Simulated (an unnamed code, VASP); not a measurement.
# Two plane-wave programs on AlN

```
CELL_PARAMETERS angstrom
5.01354 0.00000 0.00000
0.00000 5.42295 0.00000
0.00000 0.00000 21.82736
ATOMIC_POSITIONS crystal
Al 0.98395 0.63555 0.32984
Al 0.48395 0.36445 0.32984
Al 0.00567 0.16441 0.39011
Al 0.50567 0.83559 0.39011
Al 0.00391 0.66553 0.46484
Al 0.50391 0.33447 0.46484
Al 0.00391 0.16553 0.53516
Al 0.50391 0.83447 0.53516
Al 0.00567 0.66441 0.60989
Al 0.50567 0.33559 0.60989
Al 0.98395 0.13555 0.67016
Al 0.48395 0.86445 0.67016
N 0.62946 0.66716 0.32124
N 0.12946 0.33284 0.32124
N 0.62433 0.16658 0.39209
N 0.12433 0.83342 0.39209
N 0.62168 0.66846 0.46386
N 0.12168 0.33154 0.46386
N 0.62168 0.16845 0.53614
N 0.12168 0.83155 0.53614
N 0.62433 0.66658 0.60791
N 0.12433 0.33342 0.60791
N 0.62946 0.16716 0.67876
N 0.12946 0.83284 0.67876
```

Alike in both runs: functional PBE; k mesh 6 × 6 × 1; occupations gaussian, width 0.03 eV; no spin polarisation.

The unnamed code relaxed the structure, and its values are those at the end. VASP's run is a single point on that final structure, the one shown.

|  | VASP | unnamed code |
| --- | --- | --- |
| version | VASP 6.6.1 | unnamed code |
| potentials or method | VASP PAW PBE potentials, release 64 (Al, N), cutoff 520 eV | scalar-relativistic, plane waves, PAW |
| valence electrons in the cell | 96 | 96 |

|  | VASP | unnamed code | unnamed code less VASP |
| --- | --- | --- | --- |
| gap on the k mesh at the Fermi level (eV) | 2.96 | 2.96 | +0.002 |
| least direct gap on the mesh (eV) | 2.96 | 2.96 | +0.002 |
| rms of the force components (eV/Å) | 0.005 | 0.004 | -0.0005 |

Time and hardware:

- unnamed code: 4.8 s of wall time on 1 NVIDIA H100 GPU, with 4 threads of an AMD EPYC 7R13 (Zen 3).

Each time is that of a single run on a shared host, so it is rough. The unnamed code's time covers its whole relaxation, of 2 steps. The unnamed code was a development build. These times show the scale of the cost.
